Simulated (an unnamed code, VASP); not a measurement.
# H4NF in VASP and in the unnamed code

Contents of POSCAR:

```
H4NF
1.0
    4.3385398100      0.0000000000      0.0000000000
   -2.1692699000      3.7572856900      0.0000000000
    0.0000000000      0.0000000000      7.0183671800
H N F
8 2 2
Direct
    0.3333333300      0.6666666700      0.2291312700
    0.6666666700      0.3333333300      0.7291312700
    0.4613533600      0.5386466400      0.4225856300
    0.9227067200      0.4613533600      0.9225856300
    0.4613533600      0.9227067200      0.4225856300
    0.5386466400      0.4613533600      0.9225856300
    0.0772932800      0.5386466400      0.4225856300
    0.5386466400      0.0772932800      0.9225856300
    0.3333333300      0.6666666700      0.3744259900
    0.6666666700      0.3333333300      0.8744259900
    0.3333333300      0.6666666700     -0.0028141300
    0.6666666700      0.3333333300      0.4971858700
```

Contents of INCAR.step1:

```
SYSTEM = H4NF
PREC = Accurate
ENCUT = 520
ISMEAR = -1
SIGMA = 0.02
LREAL = .False.
LASPH = .True.
NELM = 80
GGA = PE
ALGO = Normal
EDIFF = 1E-4
LWAVE = .True.
LCHARG = .False.
KPAR = 2
```

INCAR.step2

```
SYSTEM = H4NF
PREC = Accurate
ENCUT = 520
EDIFF = 1E-6
ISMEAR = -1
SIGMA = 0.02
LREAL = .False.
LASPH = .True.
NELM = 80
ALGO = Normal
ISIF = 2
LWAVE = .False.
LCHARG = .False.
METAGGA = R2SCAN
LMIXTAU = .True.
IBRION = 2
NSW = 50
EDIFFG = -0.01
ISTART = 1
KPAR = 2
```

Contents of KPOINTS:

```
Automatic mesh
0
Gamma
  6 6 4
  0 0 0
```

Input for the unnamed code:

```yaml
crystal:
  lattice:
    - [4.33853981, 0.0, 0.0]
    - [-2.1692699, 3.75728569, 0.0]
    - [0.0, 0.0, 7.01836718]
  atoms:
    - { symbol: H, position: [0.33333333, 0.66666667, 0.22913127] }
    - { symbol: H, position: [0.66666667, 0.33333333, 0.72913127] }
    - { symbol: H, position: [0.46135336, 0.53864664, 0.42258563] }
    - { symbol: H, position: [0.92270672, 0.46135336, 0.92258563] }
    - { symbol: H, position: [0.46135336, 0.92270672, 0.42258563] }
    - { symbol: H, position: [0.53864664, 0.46135336, 0.92258563] }
    - { symbol: H, position: [0.07729328, 0.53864664, 0.42258563] }
    - { symbol: H, position: [0.53864664, 0.07729328, 0.92258563] }
    - { symbol: "N", position: [0.33333333, 0.66666667, 0.37442599] }
    - { symbol: "N", position: [0.66666667, 0.33333333, 0.87442599] }
    - { symbol: F, position: [0.33333333, 0.66666667, -0.00281413] }
    - { symbol: F, position: [0.66666667, 0.33333333, 0.49718587] }
  symmetry: { tolerance: 0.0003 }
hamiltonian:
  xc: r2scan
  pseudopotentials: { kind: paw, paw: { folder: soft_1 } }
basis:
  ecutwfc: 500
magnetization:
  spin_polarized: false
scf:
  occupations: { method: fermi_dirac, width: 0.02 }
kpoints:
  mp_grid: { grid: [6, 6, 4], shift: [0, 0, 0] }
  band_path:
    path:
      - [0.0, 0.0, 0.0]
      - [0.5, 0.0, 0.0]
      - [0.33333333, 0.33333333, 0.0]
      - [0.0, 0.0, 0.0]
      - [0.0, 0.0, 0.5]
      - [0.5, 0.0, 0.5]
      - [0.33333333, 0.33333333, 0.5]
      - [0.0, 0.0, 0.5]
      - [0.5, 0.0, 0.5]
      - [0.5, 0.0, 0.0]
      - [0.33333333, 0.33333333, 0.5]
    npoints: 7
output:
  forces: true
  stress: true
  eigenvalues: true
  write_potential: true
  elf: true
  volumetric_format: npy
  dos: { e_range: [-12, 8], de: 0.05 }
relax:
  max_steps: 30
```

Alike in both runs: task relaxation of the atoms; functional r2SCAN; k mesh 6 × 6 × 4; occupations fermi-dirac, width 0.02 eV; no spin polarisation.

|  | VASP | unnamed code |
| --- | --- | --- |
| version | VASP 6.6.1 | unnamed code |
| potentials or method | VASP PAW PBE potentials, release 64 (H, N, F) | PAW plane waves |
| plane-wave cutoff (eV) | 520 | 500 |
| valence electrons in the cell | 32 | 32 |

```tsv
	VASP	unnamed code	unnamed code less VASP
gap on the k mesh at the Fermi level, each at its own relaxed structure (eV)	6.73	6.73	-0.003
```

VASP's potentials were made for PBE, not for r2SCAN. The unnamed code's warnings: stress scf threshold loose.

Run times:

- unnamed code: 8.4 s of wall time on 4 threads of an AMD EPYC 9R45 (Zen 5), started by `dft run input.yaml --threads 4 --pin off --max-ram 10240MiB --backend cpu --events-out ev --progress --plain --runs-dir out`.

Each run was timed once on a host shared with other jobs, which can slow it. The unnamed code's time covers its whole relaxation, of 5 steps. The unnamed code was a development build. These times show the scale of the cost.
